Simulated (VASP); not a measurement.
# Cd3Hg2O5 (C2) in VASP: single point with PBE

Aim: the single point of Cd3Hg2O5 with PBE.

Everything below comes from runs of VASP 6.6.1. Logs are shortened: lines on timing, memory, paths and dates and some standing lists are left out, and cuts for length are marked.

**1. The cell of the first run**

Symmetry: C2, No. 5, monoclinic system. Conventional cell: a = 6.574 Å, b = 3.598 Å, c = 14.644 Å, α = 90.00°, β = 98.28°, γ = 90.00°. Cd (site symmetry 1) has 2 O at 2.06 Å within 2.7 Å. Within 2.7 Å of Cd (site symmetry 2) lie 2 O at 2.06 Å. Within 2.7 Å of Hg (site symmetry 1) lie 2 O at 2.06 Å. O (site symmetry 2) has 2 Cd at 2.06 Å within 2.7 Å. O (site symmetry 1) has 1 Hg at 2.06 Å and 1 Cd at 2.06 Å within 2.7 Å. Within 2.7 Å of O (site symmetry 1) lie 1 Cd at 2.06 Å and 1 Hg at 2.06 Å.

**2. Single point, PBE**

INCAR

```
  PREC = Accurate
  ENCUT = 600
  EDIFF = 1E-6
  ISMEAR = 0
  SIGMA = 0.1
  LREAL = F
  LASPH = T
  NELM = 120
  ALGO = Normal
  ISIF = 2
  LWAVE = F
  LCHARG = F
  GGA = PE
  NBANDS = 56
  GGA_COMPAT = F
```

KPOINTS

```
Automatic mesh
0
Gamma
  6 6 2
```

POSCAR

```
Cd3Hg2O5
1.0
    3.2868739800     -1.7990551100      0.0000000000
    3.2868739800      1.7990551100      0.0000000000
   -2.1090490300      0.0000000000     14.4914330400
Cd Hg O
3 2 5
Direct
    0.8000000000      0.0000000000      0.6000000000
    0.0000000000      0.2000000000      0.4000000000
    0.4000000000      0.6000000000      0.0000000000
    0.2000000000      0.4000000000      0.2000000000
    0.6000000000      0.8000000000      0.8000000000
    0.2299999900      0.7700000100      0.5000000000
    0.4299999900      0.9700000100      0.3000000000
    0.6299999900      0.1700000100      0.1000000000
    0.8299999900      0.3700000100      0.9000000000
    0.0299999900      0.5700000100      0.7000000000
```

Potentials or basis: VASP PAW PBE potentials, release 64 (Cd, Hg, O).

Command:

```
> cat potpaw_PBE.64/Cd/POTCAR potpaw_PBE.64/Hg/POTCAR potpaw_PBE.64/O/POTCAR > POTCAR
> mpirun -np 1 vasp_std > vasp.out
```

OUTCAR:

```text
PREC = Accurate
   ENCUT = 600
   EDIFF = 1E-6
   ISMEAR = 0
   LREAL = F
   LASPH = T
   NELM = 120
   ISIF = 2
   GGA = PE

 ion  position               nearest neighbor table
   1  0.800  0.000  0.600-  10 2.06   6 2.06   5 3.38   2 3.38   5 3.75   5 3.75   2 3.75   2 3.75

   2  0.000  0.200  0.400-   7 2.06   6 2.06   4 3.38   1 3.38   4 3.75   4 3.75   1 3.75   1 3.75

   3  0.400  0.600  0.000-   8 2.06   9 2.06   4 3.38   5 3.38   4 3.75   5 3.75   5 3.75   4 3.75

   4  0.200  0.400  0.200-   7 2.06   8 2.06   7 2.89   8 2.89   2 3.38   3 3.38   2 3.75   2 3.75
                             3 3.75   3 3.75
   5  0.600  0.800  0.800-  10 2.06   9 2.06  10 2.89   9 2.89   1 3.38   3 3.38   1 3.75   1 3.75
                             3 3.75   3 3.75
   6  0.230  0.770  0.500-   1 2.06   2 2.06
   7  0.430  0.970  0.300-   4 2.06   2 2.06   4 2.89
   8  0.630  0.170  0.100-   3 2.06   4 2.06   4 2.89
   9  0.830  0.370  0.900-   3 2.06   5 2.06   5 2.89
  10  0.030  0.570  0.700-   5 2.06   1 2.06   5 2.89

  LATTYP: Found a base centered monoclinic cell.
 ALAT       =     6.5737479600
 B/A-ratio  =     0.5473453260
 C/A-ratio  =     2.2276640285
 COS(beta)  =    -0.1440203742

  Lattice vectors:

 A1 = (   3.2868739800,  -1.7990551100,   0.0000000000)
 A2 = (   3.2868739800,   1.7990551100,   0.0000000000)
 A3 = (  -2.1090490300,   0.0000000000,  14.4914330400)

Analysis of symmetry for initial positions (statically):
=====================================================================
 Subroutine PRICEL returns:
 Original cell was already a primitive cell.

 Routine SETGRP: Setting up the symmetry group for a
 base centered monoclinic supercell.

 Subroutine GETGRP returns: Found  2 space group operations
 (whereof  2 operations were pure point group operations)
 out of a pool of  4 trial point group operations.

The static configuration has the point symmetry C_2 .

Analysis of symmetry for dynamics (positions and initial velocities):
=====================================================================
 Subroutine PRICEL returns:
 Original cell was already a primitive cell.

 Routine SETGRP: Setting up the symmetry group for a
 base centered monoclinic supercell.

 Subroutine GETGRP returns: Found  2 space group operations
 (whereof  2 operations were pure point group operations)
 out of a pool of  4 trial point group operations.

The dynamic configuration has the point symmetry C_2 .

 Subroutine INISYM returns: Found  2 space group operations
 (whereof  2 operations are pure point group operations),
 and found     1 'primitive' translations

----------------------------------------------------------------------------------------

                                     Primitive cell

  volume of cell :     171.3834

  direct lattice vectors                    reciprocal lattice vectors
     3.286873980 -1.799055110  0.000000000     0.152120222 -0.277923671  0.022139219
     3.286873980  1.799055110  0.000000000     0.152120222  0.277923671  0.022139219
    -2.109049030  0.000000000 14.491433040     0.000000000  0.000000000  0.069006288

  length of vectors
     3.747017460  3.747017460 14.644101863     0.317603957  0.317603957  0.069006288

  position of ions in fractional coordinates (direct lattice)
     0.800000000  1.000000000  0.600000000
     1.000000000  0.200000000  0.400000000
     0.400000000  0.600000000  0.000000000
     0.200000000  0.400000000  0.200000000
     0.600000000  0.800000000  0.800000000
     0.229999990  0.770000010  0.500000000
     0.429999990  0.970000010  0.300000000
     0.629999990  0.170000010  0.100000000
     0.829999990  0.370000010  0.900000000
     0.029999990  0.570000010  0.700000000

  ion indices of the primitive-cell ions
   primitive index   ion index
                 1           1
                 2           2
                 3           3
                 4           4
                 5           5
                 6           6
                 7           7
                 8           8
                 9           9
                10          10

----------------------------------------------------------------------------------------

 KPOINTS: Automatic mesh

Automatic generation of k-mesh.
 Grid dimensions read from file:
 generate k-points for:    6    6    2

 Generating k-lattice:

  Cartesian coordinates                     Fractional coordinates (reciprocal lattice)
     0.025353370 -0.046320612  0.003689870     0.166666667  0.000000000 -0.000000000
     0.025353370  0.046320612  0.003689870     0.000000000  0.166666667 -0.000000000
     0.000000000  0.000000000  0.034503144     0.000000000  0.000000000  0.500000000

  Length of vectors
     0.052933993  0.052933993  0.034503144

  Shift w.r.t. Gamma in fractional coordinates (k-lattice)
     0.000000000  0.000000000  0.000000000

 Subroutine IBZKPT returns following result:
 ===========================================

 Found     26 irreducible k-points:

 Following reciprocal coordinates:
            Coordinates               Weight
  0.000000  0.000000  0.000000      1.000000
  0.166667  0.000000  0.000000      4.000000
  0.333333  0.000000 -0.000000      4.000000
  0.500000 -0.000000 -0.000000      2.000000
  0.166667  0.166667  0.000000      2.000000
  0.333333  0.166667 -0.000000      4.000000
[... 16 lines left out ...]
  0.333333  0.333333  0.500000      2.000000
  0.500000  0.333333  0.500000      4.000000
 [... further k-points ...]
   k-points           NKPTS =     26   k-points in BZ     NKDIM =     26   number of bands    NBANDS=     56
   number of dos      NEDOS =    301   number of ions     NIONS =     10
   total plane-waves  NPLWV = 108000
   dimension x,y,z NGX =    30 NGY =   30 NGZ =  120
   dimension x,y,z NGXF=    60 NGYF=   60 NGZF=  240
   ions per type =               3   2   5
   NGX,Y,Z   is equivalent  to a cutoff of  13.31, 13.31, 13.62 a.u.
   NGXF,Y,Z  is equivalent  to a cutoff of  26.62, 26.62, 27.25 a.u.
 SYSTEM =  unknown system
   PREC   = accura    normal or accurate (medium, high low for compatibility)
   ISTART =      0    job   : 0-new  1-cont  2-samecut
   ICHARG =      2    charge: 1-file 2-atom 10-const
   ISPIN  =      1    spin polarized calculation?
   LNONCOLLINEAR =      F non collinear calculations
   LSORBIT =      F    spin-orbit coupling
   LASPH  =      T    aspherical Exc in radial PAW
   ENCUT  =  600.0 eV  44.10 Ry    6.64 a.u.   7.48  7.48 29.25*2*pi/ulx,y,z
   NELM   =    120;   NELMIN=  2; NELMDL= -5     # of ELM steps
   EDIFF  = 0.1E-05   stopping-criterion for ELM
   LREAL  =      F    real-space projection
   EDIFFG = 0.1E-04   stopping-criterion for IOM
   NSW    =      0    number of steps for IOM
[... 5 lines left out ...]
   TEBEG  =    0.0;   TEEND  =   0.0 temperature during run
   PSTRESS=    0.0 pullay stress
   NELECT =      90.0000    total number of electrons
   NUPDOWN=      -1.0000    fix difference up-down
   EMIN   =  10.00;   EMAX   =-10.00  energy-range for DOS
   EFERMI =   0.00;   METHOD = LEGACY
   ISMEAR =     0;   SIGMA  =   0.10  broadening in eV -4-tet -1-fermi 0-gaus
   EFERMI_NEDOS =   21; number of points for ismear=-14 and -15
   IALGO  =     38    algorithm
   IMIX   =      4    mixing-type and parameters
     AMIX     =   0.40;   BMIX     =  1.00
     AMIX_MAG =   1.60;   BMIX_MAG =  1.00
  volume/ion in A,a.u.               =      17.14       115.66
  Fermi-wavevector in a.u.,A,eV,Ry     =   1.320787  2.495925 23.735061  1.744478
  Thomas-Fermi vector in A             =   2.450588
   LORBIT       =      0    0 simple, 1 ext, 2 COOP (PROOUT), +10 PAW based schemes
   GGA     = PE    functional components
   LHFCALC =     F    Hartree Fock is set to
   AEXX    =    0.0000 exact exchange contribution
   IVDW    =     0    specifies the selected vdW correction
   LEPSILON=     F    determine dielectric tensor
   LRPA    =     F    only Hartree local field effects (RPA)
 non-spin polarized calculation
 Gauss-broadening in eV      SIGMA  =   0.10
  energy-cutoff  :      600.00
  volume of cell :      171.38
 maximum number of plane-waves:      5747
 NGX is ok and might be reduce to    30
   NGX = 15   NGY = 15   NGZ = 59

 number of electron      89.9999996 magnetization

 Free energy of the ion-electron system (eV)
  ---------------------------------------------------
  ext. energy  EPLUGINS =         0.00000000
  ---------------------------------------------------
  free energy    TOTEN  =       -30.57619579 eV

  energy without entropy =      -30.57017699  energy(sigma->0) =      -30.57318639

 E-fermi :   0.6985     XC(G=0): -10.1763

 val. band max:        0.6726046533   @ k =  -0.3333   0.1667   0.0000
 cond. band min:       0.7164364155   @ k =   0.5000  -0.0000   0.5000
 fundamental gap:      0.0438317622
 Fermi energy:         0.6985024144

 k-point     1 :       0.0000    0.0000    0.0000
  band No.  band energies     occupation
      1     -16.5526      2.00000
      2     -16.4535      2.00000
      3     -16.3453      2.00000
      4     -16.2198      2.00000
      5     -16.0948      2.00000
      6      -6.8273      2.00000
[... 48 lines left out ...]
     55      10.9599      0.00000
     56      11.0567      0.00000

 k-point     2 :       0.1667    0.0000    0.0000
  band No.  band energies     occupation
      1     -16.4847      2.00000
      2     -16.4040      2.00000
      3     -16.3097      2.00000
      4     -16.2162      2.00000
      5     -16.0802      2.00000
      6      -6.8434      2.00000
[... 48 lines left out ...]
     55      10.1109      0.00000
     56      10.2884      0.00000

 k-point     3 :       0.3333    0.0000   -0.0000
  band No.  band energies     occupation
      1     -16.3449      2.00000
      2     -16.3033      2.00000
      3     -16.2462      2.00000
      4     -16.2106      2.00000
      5     -16.0418      2.00000
      6      -6.9053      2.00000
[... 1172 lines left out ...]
 k-point    23 :       0.3333    0.3333    0.5000
  band No.  band energies     occupation
      1     -16.3903      2.00000
      2     -16.3406      2.00000
      3     -16.2510      2.00000
      4     -16.2023      2.00000
      5     -16.0491      2.00000
      6      -6.8376      2.00000
[... 48 lines left out ...]
     55       7.7412      0.00000
     56       8.1914      0.00000

 k-point    24 :       0.5000    0.3333    0.5000
  band No.  band energies     occupation
      1     -16.3195      2.00000
      2     -16.2872      2.00000
      3     -16.2257      2.00000
      4     -16.1984      2.00000
      5     -16.0280      2.00000
      6      -6.8171      2.00000
[... 48 lines left out ...]
     55       7.1092      0.00000
     56       8.7299      0.00000

 [... further k-points ...]

------------------------ aborting loop because EDIFF is reached ----------------------------------------

  FORCE on cell =-STRESS in cart. coord.  units (eV):
  Direction    XX          YY          ZZ          XY          YZ          ZX
  --------------------------------------------------------------------------------------
  -------------------------------------------------------------------------------------
  Total       -0.5566873      0.3301915     12.3148827      0.0000000      0.0000000    -12.1530616
  in kB       -5.2041884      3.0867935    115.1256274      0.0000000      0.0000000   -113.6128440
  external PRESSURE =      37.6694108 kB  Pullay stress =       0.0000000 kB

 VOLUME and BASIS-vectors are now :
 -----------------------------------------------------------------------------
  energy-cutoff  :      600.00
  volume of cell :      171.38
      direct lattice vectors                 reciprocal lattice vectors
     3.286873980 -1.799055110  0.000000000     0.152120222 -0.277923671  0.022139219
     3.286873980  1.799055110  0.000000000     0.152120222  0.277923671  0.022139219
    -2.109049030  0.000000000 14.491433040     0.000000000  0.000000000  0.069006288

 POSITION                                       TOTAL-FORCE (eV/Angst)
 -----------------------------------------------------------------------------------
      1.36407     -1.43924      8.69486         0.040262      1.505012     -0.037839
     -0.18624      0.35981      5.79657        -0.040262      1.505012      0.037839
      3.28687      0.35981      0.00000         0.000000      1.502189      0.000000
      1.55031      0.35981      2.89829        -0.001920      1.494119      0.011957
      2.91438      0.35981     11.59315         0.001920      1.494119     -0.011957
      2.23235      0.97149      7.24572        -0.000000     -1.518062      0.000000
      3.96891      0.97149      4.34743        -0.076352     -1.490591      0.655736
      2.41859     -0.82757      1.44914         0.078466     -1.500603     -0.677615
      2.04610     -0.82757     13.04229        -0.078466     -1.500603      0.677615
      0.49579      0.97149     10.14400         0.076352     -1.490591     -0.655736
 -----------------------------------------------------------------------------------
    total drift:                               -0.000000      0.005462     -0.000000

  FREE ENERGIE OF THE ION-ELECTRON SYSTEM (eV)
  ---------------------------------------------------
  free  energy   TOTEN  =       -30.5761957895 eV

  energy  without entropy=      -30.5701769948  energy(sigma->0) =      -30.57318639
```

Run time: 8.1 min. Hardware: 1 thread of Oxide Virtual Turin-like, shared host; peak memory 0.43 GiB.

Results:

```
Free energy            : -30.5762 eV
Pressure               : 3.8 GPa
Largest force          : 1.648 eV/Å
Band gap on the k mesh : zero (bands 45 and 46 overlap by 0.47 eV)
```

Forces in eV/Å, atoms in the order of the input:
```
Cd   0.040  1.505 -0.038
Cd  -0.040  1.505  0.038
Cd   0.000  1.502  0.000
Hg  -0.002  1.494  0.012
Hg   0.002  1.494 -0.012
O    0.000 -1.518  0.000
O   -0.076 -1.491  0.656
O    0.078 -1.501 -0.678
O   -0.078 -1.501  0.678
O    0.076 -1.491 -0.656
```

Caveat: the stress differs along the axes, from -1 to 12 GPa; semilocal functionals underestimate gaps, and a narrow one can read as zero; spin-orbit coupling is left out, which moves the levels of the heavy elements; forces of over 1 eV/Å act on the atoms, so gaps and moduli don't describe the material at rest.

The gap in the log of VASP goes by the Fermi energy; the results here count the filled bands.